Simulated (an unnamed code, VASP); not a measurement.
# Ti6Ge: VASP beside the unnamed code

The input INCAR:

```
SYSTEM = Ti6Ge
  ALGO = All
  EDIFF = 1E-7
  EDIFFG = -0.08
  ENCUT = 620
  GGA = PE
  GGA_COMPAT = .FALSE.
  IBRION = 2
  ISEARCH = 1
  ISIF = 3
  ISMEAR = 0
  KPAR = 4
  LASPH = .TRUE.
  LCHARG = .FALSE.
  LREAL = .FALSE.
  LWAVE = .FALSE.
  NELM = 300
  NELMIN = 4
  NSW = 36
  PREC = Accurate
  SIGMA = 0.2
```

Contents of KPOINTS:

```
k-points
0
G
  4 4 4
  0 0 0
```

Contents of POSCAR:

```
Ti6Ge
1.0
   -2.8876950900      2.8876950900      3.3231599900
    2.8876950900     -2.8876950900      3.3231599900
    2.8876950900      2.8876950900     -3.3231599900
Ti Ge
6 1
Direct
    0.5000000000      0.5000000000      0.5000000000
    0.0000000000      0.0000000000      0.5000000000
    0.5000000000      0.0000000000      0.0000000000
    0.0000000000      0.5000000000      0.0000000000
    0.7500000000      0.2500000000      0.5000000000
    0.2500000000      0.7500000000      0.5000000000
    0.5000000000      0.5000000000      0.0000000000
```

Input for the unnamed code:

```yaml
crystal:
  lattice:
    - [-2.88769509, 2.88769509, 3.32315999]
    - [2.88769509, -2.88769509, 3.32315999]
    - [2.88769509, 2.88769509, -3.32315999]
  atoms:
    - { symbol: Ti, position: [0.5, 0.5, 0.5] }
    - { symbol: Ti, position: [0.0, 0.0, 0.5] }
    - { symbol: Ti, position: [0.5, 0.0, 0.0] }
    - { symbol: Ti, position: [0.0, 0.5, 0.0] }
    - { symbol: Ti, position: [0.75, 0.25, 0.5] }
    - { symbol: Ti, position: [0.25, 0.75, 0.5] }
    - { symbol: Ge, position: [0.5, 0.5, 0.0] }
basis:
  ecutwfc: 420
kpoints:
  mp_grid: { grid: [4, 4, 4] }
hamiltonian:
  xc: pbe
scf:
  occupations: { method: gaussian, width: 0.2 }
  lower_state_search: "off"
output:
  forces: true
  stress: true
  eigenvalues: true
relax:
  adjacent_minimum: "off"
  f_tol: 0.08
  max_steps: 16
  cell: { stress_tol: 0.8 }
```

Alike in both runs: task relaxation of cell and atoms; functional PBE; k mesh 4 × 4 × 4; occupations gaussian, width 0.2 eV; no spin polarisation.

|  | VASP | unnamed code |
| --- | --- | --- |
| version | VASP 6.6.1 | unnamed code |
| potentials or method | VASP PAW PBE potentials, release 64 (Ti_sv, Ge_d) | scalar-relativistic, plane waves, PAW |
| plane-wave cutoff (eV) | 620 | 420 |
| valence electrons in the cell | 86 | 86 |

|  | VASP | unnamed code | unnamed code less VASP |
| --- | --- | --- | --- |
| gap on the k mesh at the Fermi level, each at its own relaxed structure (eV) | none | none | - |
| relaxed volume (Å³/atom) | 18.70 | 18.82 | +0.121 |
| relaxed length of the cell vector where the two differ most in proportion (Å) | 5.595 | 5.610 | +0.0143 |

A gap of «none» marks a metal or a gap that the smearing closes.

The k mesh is coarse, so the values compare programs but aren't converged. Noted on VASP's run: the volume moved by over 15 %.

Run times:

|  | VASP | unnamed code |
| --- | --- | --- |
| wall time | not given | 84 s |
| run on | 4 cores (one MPI rank each) | 1 thread |
| processor | Intel Xeon 6975P-C (Granite Rapids) | Intel Xeon at 2.7 GHz |
| launch command | `mpirun -np 4 vasp_std > vasp.out` | `dft run input.yaml --threads 1 --pin off --max-ram 2560MiB --backend cpu --events-out ev --progress --plain --runs-dir out` |

Each run was timed once on a host shared with other jobs, which can slow it. The unnamed code's time covers its whole relaxation, of 10 steps. The unnamed code was a development build. These times show the scale of the cost.
